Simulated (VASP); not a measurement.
Wanted: the native input for a VASP 6.6.1 run.

```yaml
Task: single point
Functional: LDA
Potentials_or_basis: VASP PAW LDA potentials, release 64 (Al, N)
Cutoff: 600 eV
k_mesh: 6 × 4 × 6
Occupations: gaussian, width 0.1 eV
Spin: no spin polarisation
Dipole_correction: no
Further_INCAR_settings: ALGO = Normal; EDIFF = 1e-06; NBANDS = 16
```

The structure of AlN lies in POSCAR:

```
AlN
1.0
    3.0657519050      0.0000000000      0.0000000000
    0.0000000000      4.3356279229      0.0000000000
    0.0000000000      0.0000000000      3.0761220749
Al N
2 2
Direct
    0.0000000000      0.0000000000      0.0000000000
    0.5000000000      0.5000000000      0.5000000000
    0.0000000000      0.2500000000      0.5000000000
    0.5000000000      0.7500000000      0.0000000000
```

One way to write it, as run:

INCAR

```
SYSTEM = AlN
  PREC = Accurate
  ENCUT = 600
  EDIFF = 1E-6
  ISMEAR = 0
  SIGMA = 0.1
  LREAL = .FALSE.
  LASPH = .TRUE.
  NELM = 120
  ALGO = Normal
  ISIF = 2
  LWAVE = .FALSE.
  LCHARG = .FALSE.
  NBANDS = 16
  GGA_COMPAT = .FALSE.
```

KPOINTS

```
regular mesh
0
G
  6 4 6
  0 0 0
```

Potentials or basis: VASP PAW LDA potentials, release 64 (Al, N).

Run with:

```console
$ cat potpaw_LDA.64/Al/POTCAR potpaw_LDA.64/N/POTCAR > POTCAR
$ mpirun -np 1 vasp_std > vasp.out
```

It gave:

- Pressure: 0.8 GPa
- Largest force: 0.033 eV/Å
- Band gap on the k mesh: 3.22 eV

Wall time 31 s on 1 thread of Intel(R) Xeon(R) Processor (Emerald Rapids), on a shared host, peak memory 0.15 GiB.
